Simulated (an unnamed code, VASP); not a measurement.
LiNbO3 in VASP and in the unnamed code

```
CELL_PARAMETERS angstrom
2.48965 1.43740 4.59847
-2.48965 1.43740 4.59847
0.00000 -2.87480 4.59847
ATOMIC_POSITIONS crystal
Li 0.25000 0.25000 0.25000
Li 0.75000 0.75000 0.75000
Nb 0.00000 0.00000 0.00000
Nb 0.50000 0.50000 0.50000
O 0.13034 0.36966 0.75000
O 0.75000 0.13034 0.36966
O 0.36966 0.75000 0.13034
O 0.86966 0.63034 0.25000
O 0.25000 0.86966 0.63034
O 0.63034 0.25000 0.86966
```

Alike in both runs: task single point; functional PBE; k mesh 6 × 6 × 6; occupations gaussian, width 0.05 eV; no spin polarisation.

```csv
,VASP,unnamed code
version,VASP 6.6.1,unnamed code
potentials or method,"VASP PAW PBE potentials, release 64 (Li_sv, Nb_sv, O)","scalar-relativistic, plane waves, PAW"
plane-wave cutoff (eV),520,520
valence electrons in the cell,68,68
```

The unnamed code gave:

* gap on the k mesh at the Fermi level (eV): 2.76
* least direct gap on the mesh (eV): 2.95
* rms of the force components (eV/Å): 0.386

Problem. Which values does VASP return?

Solution. gap on the k mesh at the Fermi level (eV): 2.74; least direct gap on the mesh (eV): 2.93; rms of the force components (eV/Å): 0.370.

Atom by atom the forces differ by 0.017 eV/Å (rms over components).

Noted on VASP's run: the cutoff is under 1.25 times that of the potentials, so the pressure is a little rough.

How long it took:

- unnamed code: 11 s of wall time on 2 threads of an Arm Neoverse N1, started by `dft run input.yaml --threads 2 --pin off --max-ram 4096MiB --backend cpu --events-out ev --progress --plain --runs-dir out`.

Each time is that of a single run on a shared host, so it is rough. A run may also have computed things that aren't shown. The unnamed code was a development build. These times show the scale of the cost.
